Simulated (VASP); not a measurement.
Si4Hg, 5 atoms in the cell. The structure is cubic, space group Im-3m (No. 229). The conventional cell has a = 5.536 Å, b = 5.536 Å, c = 5.536 Å, α = 90.00°, β = 90.00°, γ = 90.00°. Si (site symmetry -3m) has 2 Hg at 2.40 Å and 6 Si at 2.77 Å within 3.2 Å. Within 3.2 Å of Hg (site symmetry m-3m) lie 8 Si at 2.40 Å. The cell was generated, and may not be a known phase.

```yaml
Program: VASP 6.6.1
Task: relaxation of cell and atoms
Functional: PBE
Potentials_or_basis: VASP PAW PBE potentials, release 64 (Si, Hg)
Cutoff: 500 eV
k_mesh: 4 × 4 × 4
Occupations: gaussian, width 0.1 eV
Spin: no spin polarisation
Dipole_correction: no
Further_INCAR_settings: ALGO = Normal; EDIFF = 1e-07; IBRION = 2; EDIFFG = -0.04; NSW = 90; ISIF = 3
```

Potentials or basis: VASP PAW PBE potentials, release 64 (Si, Hg).

Command:

```sh
$ cat potpaw_PBE.64/Si/POTCAR potpaw_PBE.64/Hg/POTCAR > POTCAR
$ mpirun -np 1 vasp_std > vasp.out
```

Hardware: 1 thread of Intel Xeon 8481C, with other jobs on the host.

**Question.** How long does it take, and how much memory?

**Answer.** It took 46 s on 1 thread of Intel Xeon 8481C (shared host), peak memory 0.21 GiB. Counts: scf iterations 40, k points 8, ion steps 3.
